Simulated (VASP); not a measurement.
# CeO (Pm-3m) in VASP: notebook

The runs below take CeO through single point, with PBE+U.

Program: VASP 6.6.1. These are calculated values, not measurements. Logs are shortened: lines on timing, memory, paths and dates and some standing lists are left out, and cuts for length are marked.

## 1. The cell of the first run

It takes space group Pm-3m (No. 221, cubic). Conventional cell: a = 2.888 Å, b = 2.888 Å, c = 2.888 Å, α = 90.00°, β = 90.00°, γ = 90.00°. Within 3.3 Å of Ce (site symmetry m-3m) lie 8 O at 2.50 Å and 6 Ce at 2.89 Å. O (site symmetry m-3m) has 8 Ce at 2.50 Å and 6 O at 2.89 Å within 3.3 Å.

## 2. Single point, PBE+U, collinear spin, ferromagnetic start

INCAR

```
SYSTEM = CeO
ALGO = Normal ; EDIFF = 1E-6
ENCUT = 600 ; GGA = PE
GGA_COMPAT = .False. ; ISIF = 2
ISMEAR = 0 ; ISPIN = 2
LASPH = .True. ; LCHARG = .False.
LDAU = .True. ; LDAUJ = 0.5 0
LDAUL = 3 -1 ; LDAUPRINT = 1
LDAUTYPE = 1 ; LDAUU = 4 0
LMAXMIX = 6 ; LORBIT = 11
LREAL = .False. ; LWAVE = .False.
MAGMOM = 1.03 0 ; NBANDS = 20
NELM = 200 ; PREC = Accurate
SIGMA = 0.05
```

KPOINTS

```
k-points
0
Gamma
  7 7 7
  0 0 0
```

POSCAR

```
CeO
1.0
    2.8880971600      0.0000000000      0.0000000000
    0.0000000000      2.8880971600      0.0000000000
    0.0000000000      0.0000000000      2.8880971600
Ce O
1 1
Direct
    0.0000000000      0.0000000000      0.0000000000
    0.5000000000      0.5000000000      0.5000000000
```

Potentials or basis: VASP PAW PBE potentials, release 64 (Ce, O).

Run with:

```console
$ cat potpaw_PBE.64/Ce/POTCAR potpaw_PBE.64/O/POTCAR > POTCAR
$ mpirun -np 1 vasp_std > vasp.out
```

OUTCAR:

```text
SYSTEM = CeO
   EDIFF = 1E-6
   ENCUT = 600
   GGA = PE
   ISIF = 2
   ISMEAR = 0
   ISPIN = 2
   LASPH = .True.
   LORBIT = 11
   LREAL = .False.
   NELM = 200
   PREC = Accurate

 ion  position               nearest neighbor table
   1  0.000  0.000  0.000-   2 2.50   2 2.50   2 2.50   2 2.50   2 2.50   2 2.50   2 2.50   2 2.50

   2  0.500  0.500  0.500-   1 2.50   1 2.50   1 2.50   1 2.50   1 2.50   1 2.50   1 2.50   1 2.50

  LATTYP: Found a simple cubic cell.
 ALAT       =     2.8880971600

  Lattice vectors:

 A1 = (   2.8880971600,   0.0000000000,   0.0000000000)
 A2 = (   0.0000000000,   2.8880971600,   0.0000000000)
 A3 = (   0.0000000000,   0.0000000000,   2.8880971600)

Analysis of symmetry for initial positions (statically):
=====================================================================
 Subroutine PRICEL returns:
 Original cell was already a primitive cell.

 Routine SETGRP: Setting up the symmetry group for a
 simple cubic supercell.

 Subroutine GETGRP returns: Found 48 space group operations
 (whereof 48 operations were pure point group operations)
 out of a pool of 48 trial point group operations.

The static configuration has the point symmetry O_h .

Analysis of symmetry for dynamics (positions and initial velocities):
=====================================================================
 Subroutine PRICEL returns:
 Original cell was already a primitive cell.

 Routine SETGRP: Setting up the symmetry group for a
 simple cubic supercell.

 Subroutine GETGRP returns: Found 48 space group operations
 (whereof 48 operations were pure point group operations)
 out of a pool of 48 trial point group operations.

The dynamic configuration has the point symmetry O_h .

Analysis of structural, dynamic, and magnetic symmetry:
=====================================================================
 Subroutine PRICEL returns:
 Original cell was already a primitive cell.

 Routine SETGRP: Setting up the symmetry group for a
 simple cubic supercell.

 Subroutine GETGRP returns: Found 48 space group operations
 (whereof 48 operations were pure point group operations)
 out of a pool of 48 trial point group operations.

The overall configuration has the point symmetry O_h .

 Subroutine INISYM returns: Found 48 space group operations
 (whereof 48 operations are pure point group operations),
 and found     1 'primitive' translations

----------------------------------------------------------------------------------------

                                     Primitive cell

  volume of cell :      24.0899

  direct lattice vectors                    reciprocal lattice vectors
     2.888097160  0.000000000  0.000000000     0.346248739  0.000000000  0.000000000
     0.000000000  2.888097160  0.000000000     0.000000000  0.346248739  0.000000000
     0.000000000  0.000000000  2.888097160     0.000000000  0.000000000  0.346248739

  length of vectors
     2.888097160  2.888097160  2.888097160     0.346248739  0.346248739  0.346248739

[... 126 lines left out ...]
  0.1352 -0.0000  0.1193 -0.0000  0.0000  0.0000 -0.0000
 -0.0000 -0.0000 -0.0000  0.2939  0.0000 -0.0000  0.0000
 -0.0000  0.0000  0.0000  0.0000  0.1193 -0.0000 -0.1352
 -0.0000 -0.0000  0.0000 -0.0000 -0.0000  0.0146 -0.0000
 -0.0000 -0.0000 -0.0000  0.0000 -0.1352 -0.0000  0.1891

spin component  2

  0.0243 -0.0000  0.0082 -0.0000 -0.0000 -0.0000 -0.0000
 -0.0000  0.0360 -0.0000 -0.0000  0.0000 -0.0000 -0.0000
  0.0082 -0.0000  0.0201 -0.0000  0.0000  0.0000 -0.0000
 -0.0000 -0.0000 -0.0000  0.0307  0.0000 -0.0000  0.0000
 -0.0000  0.0000  0.0000  0.0000  0.0201 -0.0000 -0.0082
 -0.0000 -0.0000  0.0000 -0.0000 -0.0000  0.0137 -0.0000
 -0.0000 -0.0000 -0.0000  0.0000 -0.0082 -0.0000  0.0243

 occupancies and eigenvectors

  o =  0.0137  v =  0.0000  0.0000  0.0000  0.0000  0.0000  0.0000  0.0000  0.0317  0.0000 -0.0409  0.0000  0.0029  0.9987  0.0022      0.0000  0.0000  0.0000  0.0000  0.0000  0.0000  0.0000  0.0000  0.0000  0.0000  0.0000  0.0000  0.0000  0.0000
  o =  0.0137  v =  0.0000  0.0000  0.0000  0.0000  0.0000  0.0000  0.0000 -0.6115 -0.0000  0.7894 -0.0000 -0.0119  0.0518 -0.0092      0.0000  0.0000  0.0000  0.0000  0.0000  0.0000  0.0000  0.0000  0.0000  0.0000  0.0000  0.0000  0.0000  0.0000
  o =  0.0137  v =  0.0000  0.0000  0.0000  0.0000  0.0000  0.0000  0.0000 -0.0093 -0.0000  0.0121 -0.0000  0.7905 -0.0029  0.6123      0.0000  0.0000  0.0000  0.0000  0.0000  0.0000  0.0000  0.0000  0.0000  0.0000  0.0000  0.0000  0.0000  0.0000
  o =  0.0146  v = -0.0364 -0.0000  0.0470 -0.0000 -0.0191 -0.9979 -0.0148  0.0000  0.0000  0.0000  0.0000  0.0000  0.0000  0.0000      0.0000  0.0000  0.0000  0.0000  0.0000  0.0000  0.0000  0.0000  0.0000  0.0000  0.0000  0.0000  0.0000  0.0000
  o =  0.0146  v = -0.6112  0.0000  0.7891 -0.0000 -0.0081  0.0597 -0.0063  0.0000  0.0000  0.0000  0.0000  0.0000  0.0000  0.0000      0.0000  0.0000  0.0000  0.0000  0.0000  0.0000  0.0000  0.0000  0.0000  0.0000  0.0000  0.0000  0.0000  0.0000
  o =  0.0146  v = -0.0071 -0.0000  0.0092  0.0000  0.7903 -0.0236  0.6122  0.0000  0.0000  0.0000  0.0000  0.0000  0.0000  0.0000      0.0000  0.0000  0.0000  0.0000  0.0000  0.0000  0.0000  0.0000  0.0000  0.0000  0.0000  0.0000  0.0000  0.0000
  o =  0.0307  v =  0.0000  0.0000  0.0000  0.0000  0.0000  0.0000  0.0000 -0.0022  0.0000 -0.0017 -1.0000 -0.0011  0.0000  0.0014      0.0000  0.0000  0.0000  0.0000  0.0000  0.0000  0.0000  0.0000  0.0000  0.0000  0.0000  0.0000  0.0000  0.0000
  o =  0.0307  v =  0.0000  0.0000  0.0000  0.0000  0.0000  0.0000  0.0000 -0.0020  0.0000 -0.0015  0.0018 -0.6124  0.0000  0.7906      0.0000  0.0000  0.0000  0.0000  0.0000  0.0000  0.0000  0.0000  0.0000  0.0000  0.0000  0.0000  0.0000  0.0000
  o =  0.0307  v =  0.0000  0.0000  0.0000  0.0000  0.0000  0.0000  0.0000  0.7906  0.0000  0.6124 -0.0028 -0.0015  0.0000  0.0020      0.0000  0.0000  0.0000  0.0000  0.0000  0.0000  0.0000  0.0000  0.0000  0.0000  0.0000  0.0000  0.0000  0.0000
  o =  0.0360  v =  0.0000  0.0000  0.0000  0.0000  0.0000  0.0000  0.0000 -0.0000  1.0000 -0.0000  0.0000  0.0000 -0.0000 -0.0000      0.0000  0.0000  0.0000  0.0000  0.0000  0.0000  0.0000  0.0000  0.0000  0.0000  0.0000  0.0000  0.0000  0.0000
  o =  0.0408  v = -0.0000 -1.0000  0.0000 -0.0000 -0.0000  0.0000 -0.0000  0.0000  0.0000  0.0000  0.0000  0.0000  0.0000  0.0000      0.0000  0.0000  0.0000  0.0000  0.0000  0.0000  0.0000  0.0000  0.0000  0.0000  0.0000  0.0000  0.0000  0.0000
  o =  0.2939  v = -0.0000  0.0000 -0.0000 -0.9996 -0.0176  0.0000  0.0228  0.0000  0.0000  0.0000  0.0000  0.0000  0.0000  0.0000      0.0000  0.0000  0.0000  0.0000  0.0000  0.0000  0.0000  0.0000  0.0000  0.0000  0.0000  0.0000  0.0000  0.0000
  o =  0.2939  v = -0.0000  0.0000  0.0000  0.0288 -0.6121 -0.0000  0.7902  0.0000  0.0000  0.0000  0.0000  0.0000  0.0000  0.0000      0.0000  0.0000  0.0000  0.0000  0.0000  0.0000  0.0000  0.0000  0.0000  0.0000  0.0000  0.0000  0.0000  0.0000
  o =  0.2939  v =  0.7906  0.0000  0.6124 -0.0000 -0.0000  0.0000  0.0000  0.0000  0.0000  0.0000  0.0000  0.0000  0.0000  0.0000      0.0000  0.0000  0.0000  0.0000  0.0000  0.0000  0.0000  0.0000  0.0000  0.0000  0.0000  0.0000  0.0000  0.0000

 number of electron      17.9999998 magnetization       0.9862546

 Free energy of the ion-electron system (eV)
  ---------------------------------------------------
  ext. energy  EPLUGINS =         0.00000000
  ---------------------------------------------------
  free energy    TOTEN  =       -13.04362085 eV

  energy without entropy =      -13.04121655  energy(sigma->0) =      -13.04241870

 E-fermi :  13.8749     XC(G=0): -13.2378

 val. band max:       13.8725511344   @ k =   0.2857   0.2857   0.2857
 cond. band min:      13.9066645033   @ k =   0.2857   0.2857   0.2857
 fundamental gap:      0.0341133689
 Fermi energy:        13.8749481903

 spin component 1

 k-point     1 :       0.0000    0.0000    0.0000
  band No.  band energies     occupation
      1     -22.9072      1.00000
      2      -6.7277      1.00000
      3      -3.2734      1.00000
      4      -3.2734      1.00000
      5      -3.2734      1.00000
      6       9.2792      1.00000
[... 436 lines left out ...]
      6       4.8256      1.00000
[... 12 lines left out ...]
     19      25.0871      0.00000
     20      25.0871      0.00000
 Fermi energy:        13.8749481903

 spin component 2

 k-point     1 :       0.0000    0.0000    0.0000
  band No.  band energies     occupation
      1     -22.4762      1.00000
      2      -6.7253      1.00000
      3      -2.9027      1.00000
      4      -2.9027      1.00000
      5      -2.9027      1.00000
      6       9.3631      1.00000
[... 449 lines left out ...]
     19      25.5864      0.00000
     20      25.5864      0.00000

------------------------ aborting loop because EDIFF is reached ----------------------------------------

  FORCE on cell =-STRESS in cart. coord.  units (eV):
  Direction    XX          YY          ZZ          XY          YZ          ZX
  --------------------------------------------------------------------------------------
  -------------------------------------------------------------------------------------
  Total        7.7589012      7.7589012      7.7589012      0.0000000      0.0000000      0.0000000
  in kB      516.0305385    516.0305385    516.0305385      0.0000000      0.0000000      0.0000000
  external PRESSURE =     516.0305385 kB  Pullay stress =       0.0000000 kB

 VOLUME and BASIS-vectors are now :
 -----------------------------------------------------------------------------
  energy-cutoff  :      600.00
  volume of cell :       24.09
      direct lattice vectors                 reciprocal lattice vectors
     2.888097160  0.000000000  0.000000000     0.346248739  0.000000000  0.000000000
     0.000000000  2.888097160  0.000000000     0.000000000  0.346248739  0.000000000
     0.000000000  0.000000000  2.888097160     0.000000000  0.000000000  0.346248739

 POSITION                                       TOTAL-FORCE (eV/Angst)
 -----------------------------------------------------------------------------------
      0.00000      0.00000      0.00000         0.000000      0.000000      0.000000
      1.44405      1.44405      1.44405         0.000000      0.000000      0.000000
 -----------------------------------------------------------------------------------
    total drift:                                0.000000      0.000000     -0.000000

  FREE ENERGIE OF THE ION-ELECTRON SYSTEM (eV)
  ---------------------------------------------------
  free  energy   TOTEN  =       -13.0436208477 eV

  energy  without entropy=      -13.0412165501  energy(sigma->0) =      -13.04241870

 total charge

# of ion       s       p       d       f       tot
--------------------------------------------------
    1        2.031   5.702   1.459   1.123  10.316
    2        1.566   3.482   0.000   0.000   5.048
--------------------------------------------------
tot          3.597   9.185   1.459   1.123  15.364

 magnetization (x)

# of ion       s       p       d       f       tot
--------------------------------------------------
    1        0.004   0.002   0.153   0.794   0.952
    2        0.006  -0.024   0.000   0.000  -0.018
--------------------------------------------------
tot          0.009  -0.022   0.153   0.794   0.934
```

It took 52 s on 1 thread of AMD EPYC 7R43 (Zen 3), shared host; peak memory 0.13 GiB.

Results:

```yaml
Free_energy: -13.0436 eV
Pressure: 51.6 GPa
Net_moment: 0.99 μB per cell
Site_moments: Ce +0.95; O -0.02 μB
Valence_electrons_inside_the_program's_atomic_spheres: Ce 10.32; O 5.05
```

Eigenvalues of the final occupation matrices:
```tsv
site	spin	trace	eigenvalues
site 1 f	1	0.97	0.01 0.01 0.01 0.04 0.29 0.29 0.29
site 1 f	2	0.17	0.01 0.01 0.01 0.03 0.03 0.03 0.04
```

Caveat: the magnetic or orbital state may not be the lowest; the cell stands under pressure; spin-orbit coupling is left out, which moves the levels of the heavy elements.

## 3. Single point, PBE+U, collinear spin, ferromagnetic start

INCAR

```
SYSTEM = CeO
  PREC = Accurate
  ENCUT = 600
  EDIFF = 1E-6
  ISMEAR = 0
  SIGMA = 0.05
  LREAL = .False.
  LASPH = .True.
  NELM = 200
  ALGO = Normal
  ISIF = 2
  LWAVE = .False.
  LCHARG = .True.
  ISPIN = 2
  MAGMOM = 1 -0.01
  LORBIT = 11
  LMAXMIX = 6
  LDAU = .True.
  LDAUTYPE = 1
  LDAUL = 3 -1
  LDAUU = 4 0
  LDAUJ = 0.5 0
  LDAUPRINT = 1
  GGA = PE
  LELF = .True.
  LVHAR = .True.
  NBANDS = 20
  GGA_COMPAT = .False.
```

KPOINTS

```
Automatic mesh
0
Gamma
  7 7 7
  0 0 0
```

POSCAR is that of step 2.

Potentials or basis: VASP PAW PBE potentials, release 64 (Ce, O).

Run with:

```console
$ cat potpaw_PBE.64/Ce/POTCAR potpaw_PBE.64/O/POTCAR > POTCAR
$ mpirun -np 1 vasp_std > vasp.out
```

OUTCAR:

```text
SYSTEM = CeO
   PREC = Accurate
   ENCUT = 600
   EDIFF = 1E-6
   ISMEAR = 0
   LREAL = .False.
   LASPH = .True.
   NELM = 200
   ISIF = 2
   ISPIN = 2
   LORBIT = 11
   GGA = PE

 ion  position               nearest neighbor table
   1  0.000  0.000  0.000-   2 2.50   2 2.50   2 2.50   2 2.50   2 2.50   2 2.50   2 2.50   2 2.50

   2  0.500  0.500  0.500-   1 2.50   1 2.50   1 2.50   1 2.50   1 2.50   1 2.50   1 2.50   1 2.50

  LATTYP: Found a simple cubic cell.
 ALAT       =     2.8880971600

  Lattice vectors:

 A1 = (   2.8880971600,   0.0000000000,   0.0000000000)
 A2 = (   0.0000000000,   2.8880971600,   0.0000000000)
 A3 = (   0.0000000000,   0.0000000000,   2.8880971600)

Analysis of symmetry for initial positions (statically):
=====================================================================
 Subroutine PRICEL returns:
 Original cell was already a primitive cell.

 Routine SETGRP: Setting up the symmetry group for a
 simple cubic supercell.

 Subroutine GETGRP returns: Found 48 space group operations
 (whereof 48 operations were pure point group operations)
 out of a pool of 48 trial point group operations.

The static configuration has the point symmetry O_h .

Analysis of symmetry for dynamics (positions and initial velocities):
=====================================================================
 Subroutine PRICEL returns:
 Original cell was already a primitive cell.

 Routine SETGRP: Setting up the symmetry group for a
 simple cubic supercell.

 Subroutine GETGRP returns: Found 48 space group operations
 (whereof 48 operations were pure point group operations)
 out of a pool of 48 trial point group operations.

The dynamic configuration has the point symmetry O_h .

Analysis of structural, dynamic, and magnetic symmetry:
=====================================================================
 Subroutine PRICEL returns:
[... 193 lines left out ...]
  ---------------------------------------------------
  free energy    TOTEN  =       -13.04362089 eV

  energy without entropy =      -13.04121621  energy(sigma->0) =      -13.04241855

 E-fermi :  13.8748     XC(G=0): -13.2378

 val. band max:       13.8724315023   @ k =   0.2857   0.2857   0.2857
 cond. band min:      13.9065472701   @ k =   0.2857   0.2857   0.2857
 fundamental gap:      0.0341157678
 Fermi energy:        13.8748346781

 spin component 1

 k-point     1 :       0.0000    0.0000    0.0000
  band No.  band energies     occupation
      1     -22.9073      1.00000
      2      -6.7277      1.00000
      3      -3.2734      1.00000
      4      -3.2734      1.00000
      5      -3.2734      1.00000
      6       9.2792      1.00000
[... 436 lines left out ...]
      6       4.8256      1.00000
[... 12 lines left out ...]
     19      25.0870      0.00000
     20      25.0870      0.00000
 Fermi energy:        13.8748346781

 spin component 2

 k-point     1 :       0.0000    0.0000    0.0000
  band No.  band energies     occupation
      1     -22.4763      1.00000
      2      -6.7253      1.00000
      3      -2.9028      1.00000
      4      -2.9028      1.00000
      5      -2.9028      1.00000
      6       9.3631      1.00000
[... 449 lines left out ...]
     19      25.5864      0.00000
     20      25.5864      0.00000

------------------------ aborting loop because EDIFF is reached ----------------------------------------

  FORCE on cell =-STRESS in cart. coord.  units (eV):
  Direction    XX          YY          ZZ          XY          YZ          ZX
  --------------------------------------------------------------------------------------
  -------------------------------------------------------------------------------------
  Total        7.7613935      7.7613935      7.7613935     -0.0000000      0.0000000     -0.0000000
  in kB      516.1963010    516.1963010    516.1963010     -0.0000000      0.0000000     -0.0000000
  external PRESSURE =     516.1963010 kB  Pullay stress =       0.0000000 kB

 VOLUME and BASIS-vectors are now :
 -----------------------------------------------------------------------------
  energy-cutoff  :      600.00
  volume of cell :       24.09
      direct lattice vectors                 reciprocal lattice vectors
     2.888097160  0.000000000  0.000000000     0.346248739  0.000000000  0.000000000
     0.000000000  2.888097160  0.000000000     0.000000000  0.346248739  0.000000000
     0.000000000  0.000000000  2.888097160     0.000000000  0.000000000  0.346248739

 POSITION                                       TOTAL-FORCE (eV/Angst)
 -----------------------------------------------------------------------------------
      0.00000      0.00000      0.00000         0.000000      0.000000      0.000000
      1.44405      1.44405      1.44405         0.000000      0.000000      0.000000
 -----------------------------------------------------------------------------------
    total drift:                                0.000000      0.000000     -0.000000

  FREE ENERGIE OF THE ION-ELECTRON SYSTEM (eV)
  ---------------------------------------------------
  free  energy   TOTEN  =       -13.0436208867 eV

  energy  without entropy=      -13.0412162134  energy(sigma->0) =      -13.04241855

 total charge

# of ion       s       p       d       f       tot
--------------------------------------------------
    1        2.031   5.702   1.459   1.123  10.316
    2        1.566   3.482   0.000   0.000   5.048
--------------------------------------------------
tot          3.597   9.185   1.459   1.123  15.364

 magnetization (x)

# of ion       s       p       d       f       tot
--------------------------------------------------
    1        0.004   0.002   0.153   0.794   0.952
    2        0.006  -0.024   0.000   0.000  -0.018
--------------------------------------------------
tot          0.009  -0.022   0.153   0.794   0.934
```

Wall time 51 s (1 thread of AMD EPYC 7R43 (Zen 3), shared host); peak memory 0.13 GiB.

Results:

- Free energy: -13.0436 eV
- Pressure: 51.6 GPa
- Net moment: 0.99 μB per cell
- Site moments: Ce +0.95; O -0.02 μB
- Valence electrons inside the program's atomic spheres: Ce 10.32; O 5.05

Eigenvalues of the final occupation matrices:
```
    site  spin  trace                         eigenvalues
site 1 f     1   0.97  0.01 0.01 0.01 0.04 0.29 0.29 0.29
site 1 f     2   0.17  0.01 0.01 0.01 0.03 0.03 0.03 0.04
```

Caveat: the magnetic or orbital state may not be the lowest; the cell stands under pressure; spin-orbit coupling is left out, which moves the levels of the heavy elements.

(Part 1 of 2 ends here.)
